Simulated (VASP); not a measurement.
A run of VASP 6.6.1:

The input INCAR:

```
SYSTEM = Cu3Ru
PREC = Accurate
ENCUT = 600
EDIFF = 1E-7
ISMEAR = 0
SIGMA = 0.1
LREAL = .False.
LASPH = .True.
NELM = 120
ALGO = Normal
ISIF = 3
LWAVE = .False.
LCHARG = .False.
GGA = PE
IBRION = 2
NSW = 90
EDIFFG = -0.04
GGA_COMPAT = .False.
NELMIN = 4
```

The input KPOINTS:

```
Automatic mesh
0
Gamma
  6 6 6
  0 0 0
```

POSCAR

```
Cu3Ru
1.0
    0.0000000000      3.0131581200      3.0131581200
    3.0131581200      0.0000000000      3.0131581200
    3.0131581200      3.0131581200      0.0000000000
Cu Ru
3 1
Direct
    0.7500000000      0.7500000000      0.7500000000
    0.2500000000      0.2500000000      0.2500000000
    0.0000000000      0.0000000000      0.0000000000
    0.5000000000      0.5000000000      0.5000000000
```

Potentials or basis: VASP PAW PBE potentials, release 64 (Cu, Ru_pv).

Command:

```sh
$ cat potpaw_PBE.64/Cu/POTCAR potpaw_PBE.64/Ru_pv/POTCAR > POTCAR
$ mpirun -np 1 vasp_std > vasp.out
```

Hardware: 1 thread of Intel(R) Xeon(R) Processor (Emerald Rapids), on a shared host.

Q: Estimate the wall time of this run.

A: It took 100 s on 1 thread of Intel(R) Xeon(R) Processor (Emerald Rapids) (shared host), peak memory 0.22 GiB. Counts: scf iterations 44, k points 16, ion steps 3.
